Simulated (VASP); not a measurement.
# LiTaO3 (R3c) in VASP: electric field gradients with PBE+U

Aim: the electric field gradients of LiTaO3 with PBE+U.

All numbers are computed with VASP 6.6.1; they aren't measurements. Logs are shortened: lines on timing, memory, paths and dates and some standing lists are left out, and cuts for length are marked.

## (1) The cell of the first run

The structure is trigonal, space group R3c (No. 161). The conventional cell has a = 5.154 Å, b = 5.154 Å, c = 13.783 Å, α = 90.00°, β = 90.00°, γ = 120.00°. Within 2.7 Å of Li (site symmetry 3) lie 6 O at 2.03 to 2.29 Å. Ta (site symmetry 3) has 6 O at 1.92 to 2.08 Å within 2.5 Å. O (site symmetry 1) has 2 Ta at 1.92 to 2.08 Å and 2 Li at 2.03 to 2.29 Å within 2.5 Å.

## (2) Electric field gradients, PBE+U

Contents of INCAR:

```
  PREC = Accurate
  ENCUT = 650
  EDIFF = 1E-8
  ISMEAR = -1
  SIGMA = 0.02
  LREAL = F
  LASPH = T
  NELM = 200
  ALGO = Normal
  ISIF = 2
  LWAVE = F
  LCHARG = F
  LMAXMIX = 4
  LDAU = T
  LDAUTYPE = 2
  LDAUL = -1 2 -1
  LDAUU = 0 6 0
  LDAUJ = 0 0 0
  LDAUPRINT = 1
  GGA = PE
  LEFG = T
  NBANDS = 43
  GGA_COMPAT = F
```

Contents of KPOINTS:

```
Automatic mesh
0
Gamma
  5 5 5
```

Contents of POSCAR:

```
LiTaO3
1.0
    2.5770000000      1.4878316437      4.5943333333
   -2.5770000000      1.4878316437      4.5943333333
    0.0000000000     -2.9756632874      4.5943333333
Li Ta O
2 2 6
Direct
    0.2823595015      0.2823595015      0.2823595015
    0.7823595015      0.7823595015      0.7823595015
    0.0004188987      0.0004188987      0.0004188987
    0.5004188987      0.5004188987      0.5004188987
    0.1148270733      0.3680084404      0.7254860861
    0.7254860861      0.1148270733      0.3680084404
    0.3680084404      0.7254860861      0.1148270733
    0.2254860861      0.8680084404      0.6148270733
    0.8680084404      0.6148270733      0.2254860861
    0.6148270733      0.2254860861      0.8680084404
```

Potentials or basis: VASP PAW PBE potentials, release 64 (Li_sv, Ta_pv, O).

Started as:

```console
cat potpaw_PBE.64/Li_sv/POTCAR potpaw_PBE.64/Ta_pv/POTCAR potpaw_PBE.64/O/POTCAR > POTCAR
mpirun -np 1 vasp_std > vasp.out
```

OUTCAR:

```text
PREC = Accurate
   ENCUT = 650
   EDIFF = 1E-8
   ISMEAR = -1
   LREAL = F
   LASPH = T
   NELM = 200
   ISIF = 2
   GGA = PE

 ion  position               nearest neighbor table
   1  0.282  0.282  0.282-   8 2.03  10 2.03   9 2.03   4 3.01   3 3.06   3 3.06   3 3.06
   2  0.782  0.782  0.782-   7 2.03   6 2.03   5 2.03   3 3.01   4 3.06   4 3.06   4 3.06
   3  0.000  0.000  0.000-   5 1.92   6 1.92   7 1.92   9 2.08   8 2.08  10 2.08   2 3.01   1 3.06
                             1 3.06   1 3.06
   4  0.500  0.500  0.500-   9 1.92  10 1.92   8 1.92   5 2.08   7 2.08   6 2.08   1 3.01   2 3.06
                             2 3.06   2 3.06
   5  0.115  0.368  0.725-   3 1.92   2 2.03   4 2.08
   6  0.725  0.115  0.368-   3 1.92   2 2.03   4 2.08
   7  0.368  0.725  0.115-   3 1.92   2 2.03   4 2.08
   8  0.225  0.868  0.615-   4 1.92   1 2.03   3 2.08
   9  0.868  0.615  0.225-   4 1.92   1 2.03   3 2.08
  10  0.615  0.225  0.868-   4 1.92   1 2.03   3 2.08

  LATTYP: Found a trigonal (rhomboedric) cell.
 ALAT       =     5.4737985693
 COS(alpha) =     0.5567168643

  Lattice vectors:

 A1 = (   2.5770000000,   1.4878316437,   4.5943333333)
 A2 = (  -2.5770000000,   1.4878316437,   4.5943333333)
 A3 = (   0.0000000000,  -2.9756632874,   4.5943333333)

Analysis of symmetry for initial positions (statically):
=====================================================================
 Subroutine PRICEL returns:
 Original cell was already a primitive cell.

 Routine SETGRP: Setting up the symmetry group for a
 trigonal (rhombohedral) supercell.

 Subroutine GETGRP returns: Found  6 space group operations
 (whereof  3 operations were pure point group operations)
 out of a pool of 12 trial point group operations.

The static configuration has the point symmetry C_3 .
 The point group associated with its full space group is C_3v.

Analysis of symmetry for dynamics (positions and initial velocities):
=====================================================================
 Subroutine PRICEL returns:
 Original cell was already a primitive cell.

 Routine SETGRP: Setting up the symmetry group for a
 trigonal (rhombohedral) supercell.

 Subroutine GETGRP returns: Found  6 space group operations
 (whereof  3 operations were pure point group operations)
 out of a pool of 12 trial point group operations.

The dynamic configuration has the point symmetry C_3 .
 The point group associated with its full space group is C_3v.

 Subroutine INISYM returns: Found  6 space group operations
 (whereof  3 operations are pure point group operations),
 and found     1 'primitive' translations

----------------------------------------------------------------------------------------

                                     Primitive cell

  volume of cell :     105.6920

  direct lattice vectors                    reciprocal lattice vectors
     2.577000000  1.487831644  4.594333333     0.194024059  0.112019843  0.072553145
    -2.577000000  1.487831644  4.594333333    -0.194024059  0.112019843  0.072553145
     0.000000000 -2.975663287  4.594333333     0.000000000 -0.224039685  0.072553145

  length of vectors
     5.473798569  5.473798569  5.473798569     0.235494670  0.235494670  0.235494670

  position of ions in fractional coordinates (direct lattice)
     0.282359501  0.282359501  0.282359501
     0.782359501  0.782359501  0.782359501
     0.000418899  0.000418899  0.000418899
     0.500418899  0.500418899  0.500418899
     0.114827073  0.368008440  0.725486086
     0.725486086  0.114827073  0.368008440
     0.368008440  0.725486086  0.114827073
     0.225486086  0.868008440  0.614827073
     0.868008440  0.614827073  0.225486086
[... 180 lines left out ...]
  o =  0.1224  v =  0.0000  0.0000  0.0000  0.0000  0.0000 -0.3417 -0.0004 -0.0000 -0.6059 -0.7184      0.0000  0.0000  0.0000  0.0000  0.0000  0.0000  0.0000  0.0000  0.0000  0.0000
  o =  0.1288  v =  0.0000  0.0000 -1.0000  0.0000  0.0000  0.0000  0.0000  0.0000  0.0000  0.0000      0.0000  0.0000  0.0000  0.0000  0.0000  0.0000  0.0000  0.0000  0.0000  0.0000
  o =  0.1288  v =  0.0000  0.0000  0.0000  0.0000  0.0000  0.0000  0.0000 -1.0000  0.0000  0.0000      0.0000  0.0000  0.0000  0.0000  0.0000  0.0000  0.0000  0.0000  0.0000  0.0000
  o =  0.2841  v =  0.0000  0.0000  0.0000  0.0000  0.0000 -0.5469 -0.7955 -0.0000 -0.0001  0.2607      0.0000  0.0000  0.0000  0.0000  0.0000  0.0000  0.0000  0.0000  0.0000  0.0000
  o =  0.2841  v = -0.5469 -0.7955 -0.0000 -0.0001  0.2607  0.0000  0.0000  0.0000  0.0000  0.0000      0.0000  0.0000  0.0000  0.0000  0.0000  0.0000  0.0000  0.0000  0.0000  0.0000
  o =  0.2841  v =  0.2607  0.0001 -0.0000 -0.7955  0.5469  0.0000  0.0000  0.0000  0.0000  0.0000      0.0000  0.0000  0.0000  0.0000  0.0000  0.0000  0.0000  0.0000  0.0000  0.0000
  o =  0.2841  v =  0.0000  0.0000  0.0000  0.0000  0.0000  0.2607  0.0001 -0.0000 -0.7955  0.5469      0.0000  0.0000  0.0000  0.0000  0.0000  0.0000  0.0000  0.0000  0.0000  0.0000

 number of electron      64.0000004 magnetization

 Free energy of the ion-electron system (eV)
  ---------------------------------------------------
  ext. energy  EPLUGINS =         0.00000000
  ---------------------------------------------------
  free energy    TOTEN  =       -75.05449747 eV

  energy without entropy =      -75.05449747  energy(sigma->0) =      -75.05449747

 E-fermi :   2.4555     XC(G=0): -10.8874

 val. band max:        1.9881983721   @ k =   0.2000   0.2000   0.2000
 cond. band min:       6.7158590769   @ k =   0.0000   0.0000   0.0000
 fundamental gap:      4.7276607048
 Fermi energy:         2.4554791924

 k-point     1 :       0.0000    0.0000    0.0000
  band No.  band energies     occupation
      1     -40.5475      2.00000
      2     -40.5447      2.00000
      3     -32.8744      2.00000
      4     -32.8744      2.00000
      5     -32.8546      2.00000
      6     -32.7770      2.00000
[... 863 lines left out ...]
     42      11.9836      0.00000
     43      12.0595      0.00000

------------------------ aborting loop because EDIFF is reached ----------------------------------------

  FORCE on cell =-STRESS in cart. coord.  units (eV):
  Direction    XX          YY          ZZ          XY          YZ          ZX
  --------------------------------------------------------------------------------------
  -------------------------------------------------------------------------------------
  Total        7.6770844      7.6770844      7.2418978      0.0000000      0.0000000     -0.0000000
  in kB      116.3764045    116.3764045    109.7794411      0.0000000      0.0000000     -0.0000000
  external PRESSURE =     114.1774167 kB  Pullay stress =       0.0000000 kB

 VOLUME and BASIS-vectors are now :
 -----------------------------------------------------------------------------
  energy-cutoff  :      650.00
  volume of cell :      105.69
      direct lattice vectors                 reciprocal lattice vectors
     2.577000000  1.487831644  4.594333333     0.194024059  0.112019843  0.072553145
    -2.577000000  1.487831644  4.594333333    -0.194024059  0.112019843  0.072553145
     0.000000000 -2.975663287  4.594333333     0.000000000 -0.224039685  0.072553145

 POSITION                                       TOTAL-FORCE (eV/Angst)
 -----------------------------------------------------------------------------------
      0.00000      0.00000      3.89176         0.000000      0.000000     -0.016878
      0.00000      0.00000     10.78326         0.000000      0.000000     -0.016878
      0.00000      0.00000      0.00577         0.000000      0.000000     -1.346994
      0.00000      0.00000      6.89727         0.000000     -0.000000     -1.346994
     -0.65245     -1.44042      5.55143        -0.475674      0.643214      0.454624
      1.57367      0.15518      5.55143        -0.319203     -0.733552      0.454624
     -0.92122      1.28525      5.55143         0.794876      0.090339      0.454624
     -1.65578     -0.20258      7.84860        -0.794876      0.090339      0.454624
      0.65245      1.53524      7.84860         0.475674      0.643214      0.454624
      1.00333     -1.33266      7.84860         0.319203     -0.733552      0.454624
 -----------------------------------------------------------------------------------
    total drift:                                0.000000     -0.000000      0.000020

  FREE ENERGIE OF THE ION-ELECTRON SYSTEM (eV)
  ---------------------------------------------------
  free  energy   TOTEN  =       -75.0544974669 eV

  energy  without entropy=      -75.0544974669  energy(sigma->0) =      -75.05449747

 Electric field gradients (V/A^2)
---------------------------------------------------------------------
 ion       V_xx      V_yy      V_zz      V_xy      V_xz      V_yz
---------------------------------------------------------------------
   1      -0.285    -0.285     0.570     0.000    -0.000    -0.000
   2      -0.285    -0.285     0.570     0.000     0.000    -0.000
   3     -22.849   -22.849    45.698     0.000    -0.000     0.000
   4     -22.849   -22.849    45.698    -0.000     0.000     0.000
   5      -9.642     7.677     1.965     5.589    -1.516    18.815
   6       8.188   -10.152     1.965     4.705   -15.536   -10.721
   7      -1.493    -0.472     1.965   -10.294    17.053    -8.095
   8      -1.493    -0.472     1.965    10.294   -17.053    -8.095
   9      -9.642     7.677     1.965    -5.589     1.516    18.815
  10       8.188   -10.152     1.965    -4.705    15.536   -10.721
---------------------------------------------------------------------

 Electric field gradients after diagonalization (V/A^2)
 (convention: |V_zz| > |V_xx| > |V_yy|)
----------------------------------------------------------------------
 ion       V_xx      V_yy      V_zz     asymmetry (V_yy - V_xx)/ V_zz
----------------------------------------------------------------------
   1      -0.285    -0.285     0.570       0.000
   2      -0.285    -0.285     0.570       0.000
   3     -22.849   -22.849    45.698       0.000
   4     -22.849   -22.849    45.698       0.000
   5     -17.310    -6.860    24.170       0.432
   6     -17.310    -6.860    24.170       0.432
   7     -17.310    -6.860    24.170       0.432
   8     -17.310    -6.860    24.170       0.432
   9     -17.310    -6.860    24.170       0.432
  10     -17.310    -6.860    24.170       0.432
----------------------------------------------------------------------

           NMR quadrupolar parameters

 Cq : quadrupolar parameter    Cq=e*Q*V_zz/h
 eta: asymmetry parameters     (V_yy - V_xx)/ V_zz
 Q  : nuclear electric quadrupole moment in mb (millibarn)
----------------------------------------------------------------------
 ion       Cq(MHz)       eta       Q (mb)
----------------------------------------------------------------------
   1       0.001       0.000       1.000
   2       0.001       0.000       1.000
   3       0.110       0.000       1.000
   4       0.110       0.000       1.000
   5       0.058       0.432       1.000
   6       0.058       0.432       1.000
   7       0.058       0.432       1.000
   8       0.058       0.432       1.000
   9       0.058       0.432       1.000
  10       0.058       0.432       1.000
----------------------------------------------------------------------
```

It took 4.1 min on 1 thread of Oxide Virtual Turin-like, shared host; peak memory 0.34 GiB.

Results:

* Free energy: -75.0545 eV
* Pressure: 11.4 GPa
* Largest force: 1.347 eV/Å
* Band gap on the k mesh: 4.73 eV (least direct gap 4.75 eV)
* Largest electric field gradient by atom: Li +0.6; Ta +45.7; O +24.2 V/Å²

Forces in eV/Å, atoms in the order of the input:
```
Li   0.000  0.000 -0.017
Li   0.000  0.000 -0.017
Ta   0.000  0.000 -1.347
Ta   0.000  0.000 -1.347
O   -0.476  0.643  0.455
O   -0.319 -0.734  0.455
O    0.795  0.090  0.455
O   -0.795  0.090  0.455
O    0.476  0.643  0.455
O    0.319 -0.734  0.455
```

Stress tensor (GPa, compression positive):
```
11.64  0.00  0.00
 0.00 11.64  0.00
 0.00  0.00 10.98
```

Electric field gradients, principal values (V/Å²):
| atom | least | middle | greatest (by size) |
| --- | --- | --- | --- |
| 1 Li | -0.285 | -0.285 | 0.570 |
| 2 Li | -0.285 | -0.285 | 0.570 |
| 3 Ta | -22.849 | -22.849 | 45.698 |
| 4 Ta | -22.849 | -22.849 | 45.698 |
| 5 O | -6.860 | -17.310 | 24.170 |
| 6 O | -6.860 | -17.310 | 24.170 |
| 7 O | -6.860 | -17.310 | 24.170 |
| 8 O | -6.860 | -17.310 | 24.170 |
| 9 O | -6.860 | -17.310 | 24.170 |
| 10 O | -6.860 | -17.310 | 24.170 |

Eigenvalues of the final occupation matrices:
```csv
site,spin,trace,eigenvalues
site 3 d,1,0.94,0.12 0.12 0.13 0.28 0.28
site 3 d,2,0.94,0.12 0.12 0.13 0.28 0.28
site 4 d,1,0.94,0.12 0.12 0.13 0.28 0.28
site 4 d,2,0.94,0.12 0.12 0.13 0.28 0.28
```

Caveat: the cell stands under pressure; without QUAD_EFG the Cq values of the log hold for a quadrupole moment of 1 mb, not for the nuclei; spin-orbit coupling is left out, which moves the levels of the heavy elements; forces of over 1 eV/Å act on the atoms, so gaps and moduli don't describe the material at rest. A k mesh can miss the band edges.
